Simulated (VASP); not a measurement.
Input of a VASP 6.6.1 run:

The input INCAR:

```
ALGO = Normal
EDIFF = 1E-7
ENCUT = 520
GGA = PE
ISIF = 2
ISMEAR = 0
ISPIN = 2
LASPH = True
LCHARG = False
LMAXMIX = 4
LORBIT = 11
LREAL = False
LWAVE = False
MAGMOM = 2 2 2 2 0 0 0 0 0 0
NBANDS = 55
NELM = 150
PREC = Accurate
SIGMA = 0.1
```

File KPOINTS:

```
k-points
0
Gamma
  4 4 4
```

POSCAR

```
V2SiN2
1.0
    4.2773476528      0.0000000000      0.0000000000
    2.0236371419      3.8082689639      0.0000000000
    0.5179868646      0.5002624528      6.8234344758
V Si N
4 2 4
Direct
    0.7660302168      0.4562379225      0.9854521953
    0.4915954159      0.7550475742      0.4901175950
    0.2063175376      0.4571250925      0.2514555033
    0.3891287618      0.2184868396      0.7507149289
    0.9108077507      0.0820265502      0.3254614080
    0.0366103409      0.8977563675      0.7972066380
    0.6885700238      0.6500287622      0.2286163046
    0.7411038632      0.7117156262      0.7274070488
    0.2515334961      0.5187090966      0.9686051199
    0.5183025931      0.2528661687      0.4749632581
```

Potentials or basis: VASP PAW PBE potentials, release 64 (V_sv, Si, N).

Run with:

```console
$ cat potpaw_PBE.64/V_sv/POTCAR potpaw_PBE.64/Si/POTCAR potpaw_PBE.64/N/POTCAR > POTCAR
$ mpirun -np 1 vasp_std > vasp.out
```

Problem. What does it give for the largest force?

Solution. 0.285 eV/Å.

Problem. What does it give for the band gap on the k mesh?

Solution. Zero (filled and empty bands overlap).

Problem. What does it give for the net moment?

Solution. 0.00 μB per cell.

Stress tensor (GPa, compression positive):
```
 1.39 -0.76 -0.36
-0.76  2.08 -0.18
-0.36 -0.18  2.11
```

Caveat: the k points lie up to 0.42 Å⁻¹ apart; the moments typed at the start vanished in this run. With open d or f shells a metallic result of PBE can be an artefact of self-interaction; +U or a hybrid may open a gap.

The PBE single point behind this (10 atoms in its input) took 13 min (wall time) on one MPI rank of Intel Xeon 8481C. The host was shared, so the time is rough.
